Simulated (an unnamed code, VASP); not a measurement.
**Two plane-wave programs on IrF**

Contents of INCAR:

```
SYSTEM = IrF
PREC     = Accurate       ! precision mode
ENCUT    = 600            ! plane-wave cutoff, eV
EDIFF    = 1E-6           ! SCF threshold, eV
ISMEAR   = 0              ! smearing method
SIGMA    = 0.1            ! smearing width, eV
LREAL    = .False.        ! projectors in reciprocal space
LASPH    = .True.         ! aspherical terms in the spheres
NELM     = 150            ! most SCF steps
ALGO     = Normal         ! electronic algorithm
ISIF     = 3              ! what is computed and relaxed
LWAVE    = .False.        ! write WAVECAR
LCHARG   = .False.        ! write CHGCAR
ISPIN    = 2              ! spin polarisation
MAGMOM   = 1 0            ! initial moments
LORBIT   = 11             ! projections on sites
LMAXMIX  = 4              ! l up to which the mixer works
GGA      = PE             ! functional
IBRION   = 2              ! ionic algorithm
NSW      = 90             ! ionic steps
EDIFFG   = -0.04          ! ionic threshold
```

KPOINTS

```
regular mesh
0
Gamma
  6 6 6
  0 0 0
```

POSCAR

```
IrF
1.0
    2.7538656500      0.0000000000      0.0000000000
    0.0000000000      2.7538656500      0.0000000000
    0.0000000000      0.0000000000      2.7538656500
Ir F
1 1
Direct
    0.0000000000      0.0000000000      0.0000000000
    0.5000000000      0.5000000000      0.5000000000
```

Input for the unnamed code:

```yaml
crystal:
  lattice:
    - [2.75386565, 0.0, 0.0]
    - [0.0, 2.75386565, 0.0]
    - [0.0, 0.0, 2.75386565]
  atoms:
    - { symbol: Ir, position: [0.0, 0.0, 0.0], spin: 1.0 }
    - { symbol: F, position: [0.5, 0.5, 0.5] }
basis:
  ecutwfc: 420
kpoints:
  mp_grid: { grid: [6, 6, 6] }
hamiltonian:
  xc: pbe
scf:
  occupations: { method: gaussian, width: 0.1 }
  lower_state_search: "off"
output:
  forces: true
  stress: true
  eigenvalues: true
  populations: true
magnetization:
  spin_polarized: true
relax:
  adjacent_minimum: "off"
  f_tol: 0.04
  max_steps: 70
  cell: { stress_tol: 0.4 }
```

Change from the starting cell: species swapped into the NaCl type (Pm-3m, No. 221).

Alike in both runs: task relaxation of cell and atoms; functional PBE; k mesh 6 × 6 × 6; occupations gaussian, width 0.1 eV; collinear spin.

|  | VASP | unnamed code |
| --- | --- | --- |
| version | VASP 6.6.1 | unnamed code |
| potentials or method | VASP PAW PBE potentials, release 64 (Ir, F), cutoff 600 eV | scalar-relativistic, plane waves, PAW |
| valence electrons in the cell | 16 | 24 |

VASP gave:

| Quantity | Value |
| --- | --- |
| gap on the k mesh at the Fermi level, each at its own relaxed structure (eV) | none |
| net moment per atom (μB) | 1.06 |
| size of the moment on the site where the two differ most (μB) | 1.84 |
| relaxed volume (Å³/atom) | 13.11 |
| relaxed cell length with the largest relative difference (Å) | 2.971 |

Task: What did the unnamed code give for the same quantities?

Result: gap on the k mesh at the Fermi level, each at its own relaxed structure (eV): none; net moment per atom (μB): 1.06; size of the moment on the site where the two differ most (μB): 1.67; relaxed volume (Å³/atom): 13.11; relaxed cell length with the largest relative difference (Å): 2.971.

Site moments also hang on the region over which each program counts them. A gap of «none» marks a metal or a gap that the smearing closes. VASP's potentials hold 16 valence electrons a cell and the unnamed code's 24, so a difference there can come from the potentials and not from the codes.

The k mesh is coarse, so the values compare programs but aren't converged. Neither program's run includes spin-orbit coupling. Noted on VASP's run: the volume moved by over 15 %.

Cost of the runs:

- unnamed code: 8.4 s of wall time on 1 thread of an Arm Neoverse V2, started by `dft run input.yaml --threads 1 --pin off --max-ram 2560MiB --backend cpu --events-out ev --progress --plain --runs-dir out`.

Each run was timed once on a host shared with other jobs, which can slow it. The unnamed code's time covers its whole relaxation, of 8 steps. The unnamed code was a development build.
